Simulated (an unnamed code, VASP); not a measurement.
# One calculation of Ni, two programs

File INCAR:

```
SYSTEM = Ni
  ALGO = Normal
  EDIFF = 1E-6
  ENCUT = 520
  GGA = PE
  ISIF = 2
  ISMEAR = -1
  LASPH = .True.
  LCHARG = .True.
  LELF = .True.
  LREAL = .False.
  LVHAR = .True.
  LWAVE = .False.
  NBANDS = 17
  NELM = 100
  PREC = Accurate
  SIGMA = 0.1
```

The input KPOINTS:

```
k-points
0
Gamma
  17 17 16
  0 0 0
```

POSCAR

```
Ni
1.0
   -3.0233416188      3.0237016917      1.2487141387
    3.0237016917     -3.0233416188      1.2487141387
    1.5741370517      1.5741370517     -1.2480546646
Ni
2
Direct
    0.0000238181      0.9999761819      0.0000000000
    0.7499761819      0.2500238181      0.5000000000
```

Input for the unnamed code:

```yaml
crystal:
  lattice:
    - [-3.0233416188, 3.0237016917, 1.2487141387]
    - [3.0237016917, -3.0233416188, 1.2487141387]
    - [1.5741370517, 1.5741370517, -1.2480546646]
  atoms:
    - { symbol: Ni, position: [2.38181e-05, 0.9999761819, 0.0] }
    - { symbol: Ni, position: [0.7499761819, 0.2500238181, 0.5] }
hamiltonian:
  xc: pbe
  pseudopotentials:
    kind: paw
    paw:
      Ni: "pseudopotentials/Ni.paw"
basis:
  ecutwfc: 420
  fft_grid_basis: typed
kpoints:
  mp_grid: { grid: [17, 17, 16], shift: [0, 0, 0] }
magnetization:
  spin_polarized: false
scf:
  occupations: { method: fermi_dirac, width: 0.1 }
  lower_state_search: "off"
output:
  stress: true
  write_density: true
  write_potential: true
  elf: true
  volumetric_format: npy
```

Alike in both runs: task single point; functional PBE; k mesh 17 × 17 × 16; occupations fermi-dirac, width 0.1 eV; no spin polarisation.

|  | VASP | unnamed code |
| --- | --- | --- |
| version | VASP 6.6.1 | unnamed code |
| potentials or method | VASP PAW PBE potentials, release 64 (Ni) | plane waves (420 eV) with PAW, scalar-relativistic |
| plane-wave cutoff (eV) | 520 | 420 |
| valence electrons in the cell | 20 | 36 |

```csv
,VASP,unnamed code,unnamed code less VASP
pressure (GPa),-12.2,-12.4,-0.21
"traceless stress, the component that is largest in VASP (GPa)",0.35,0.39,+0.033
```

VASP's potentials hold 20 valence electrons a cell and the unnamed code's 36, so a difference there can come from the potentials and not from the codes.

How long it took:

|  | unnamed code | VASP |
| --- | --- | --- |
| wall time | 62 s | not given |
| run on | 1 thread | 1 core |
| processor | Intel Xeon Platinum 8259CL (Skylake/Cascade Lake) | AMD EPYC 9R14 (Zen 4) |
| launch command | `dft run input.yaml --threads 1 --pin off --max-ram 3584MiB --backend cpu --events-out ev --progress --plain --runs-dir out` | `mpirun -np 1 vasp_std > vasp.out` |

Each run was timed once on a shared host, so it is rough. A time includes anything else that the run computed. The unnamed code was a development build. These times show the scale of the cost.
